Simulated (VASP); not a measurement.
Write the native input for VASP 6.6.1 that does the following.

```yaml
Task: single point
Functional: r2SCAN
Dispersion: rVV10
Potentials_or_basis: VASP PAW PBE potentials, release 64 (Ti_sv, B)
Cutoff: 550 eV
k_mesh: 15 × 15 × 14
Occupations: gaussian, width 0.1 eV
Spin: no spin polarisation
Dipole_correction: no
Further_INCAR_settings: ALGO = Normal; EDIFF = 1e-06; NBANDS = 16
```

Crystal: TiB2.

```
CELL_PARAMETERS angstrom
3.02249 0.00000 0.00000
-1.51125 2.61755 0.00000
0.00000 0.00000 3.21537
ATOMIC_POSITIONS crystal
Ti 0.00000 0.00000 0.00000
B 0.33333 0.66667 0.50000
B 0.66667 0.33333 0.50000
```

One way to write it, as run:

POSCAR

```
TiB2
1.0
    3.0224919075      0.0000000000      0.0000000000
   -1.5112459537      2.6175547746      0.0000000000
    0.0000000000      0.0000000000      3.2153660930
Ti B
1 2
Direct
    0.0000000000      0.0000000000      0.0000000000
    0.3333333333      0.6666666667      0.5000000000
    0.6666666667      0.3333333333      0.5000000000
```

INCAR.step1

```
SYSTEM = TiB2
PREC     = Accurate       ! precision mode
ENCUT    = 550            ! plane-wave cutoff, eV
ISMEAR   = 0              ! smearing method
SIGMA    = 0.1            ! smearing width, eV
LREAL    = .FALSE.        ! projectors in reciprocal space
LASPH    = .TRUE.         ! aspherical terms in the spheres
NELM     = 120            ! most SCF steps
NBANDS   = 16             ! bands
GGA      = PE             ! functional
ALGO     = Normal         ! electronic algorithm
EDIFF    = 1E-5           ! SCF threshold, eV
LWAVE    = .TRUE.         ! write WAVECAR
LCHARG   = .FALSE.        ! write CHGCAR
GGA_COMPAT= .FALSE.
```

INCAR.step2

```
SYSTEM = TiB2
PREC     = Accurate       ! precision mode
ENCUT    = 550            ! plane-wave cutoff, eV
EDIFF    = 1E-6           ! SCF threshold, eV
ISMEAR   = 0              ! smearing method
SIGMA    = 0.1            ! smearing width, eV
LREAL    = .FALSE.        ! projectors in reciprocal space
LASPH    = .TRUE.         ! aspherical terms in the spheres
NELM     = 120            ! most SCF steps
ALGO     = Normal         ! electronic algorithm
ISIF     = 2              ! what is computed and relaxed
LWAVE    = .FALSE.        ! write WAVECAR
LCHARG   = .FALSE.        ! write CHGCAR
METAGGA  = R2SCAN         ! meta-GGA
LMIXTAU  = .TRUE.       
LUSE_VDW = .TRUE.       
IVDW_NL  = 2            
BPARAM   = 11.95        
CPARAM   = 0.0093       
NBANDS   = 16             ! bands
ISTART   = 1            
GGA_COMPAT= .FALSE.
```

KPOINTS

```
regular mesh
0
G
  15 15 14
  0 0 0
```

Potentials or basis: VASP PAW PBE potentials, release 64 (Ti_sv, B).

Run with:

```console
$ cat potpaw_PBE.64/Ti_sv/POTCAR potpaw_PBE.64/B/POTCAR > POTCAR
$ cp INCAR.step1 INCAR
$ mpirun -np 1 vasp_std > vasp.out
$ cp INCAR.step2 INCAR
$ mpirun -np 1 vasp_std > vasp.out
```

It gave:

```json
{
 "Pressure": "0.9 GPa",
 "Band gap on the k mesh": "zero (bands 9 and 10 overlap by 0.64 eV)"
}
```

Caveat: the PAW data sets were made with another functional, which shifts forces and pressure a little.

It took 6.1 min on 1 thread of Intel Xeon 8481C, with other jobs on the host, peak memory 0.3 GiB.
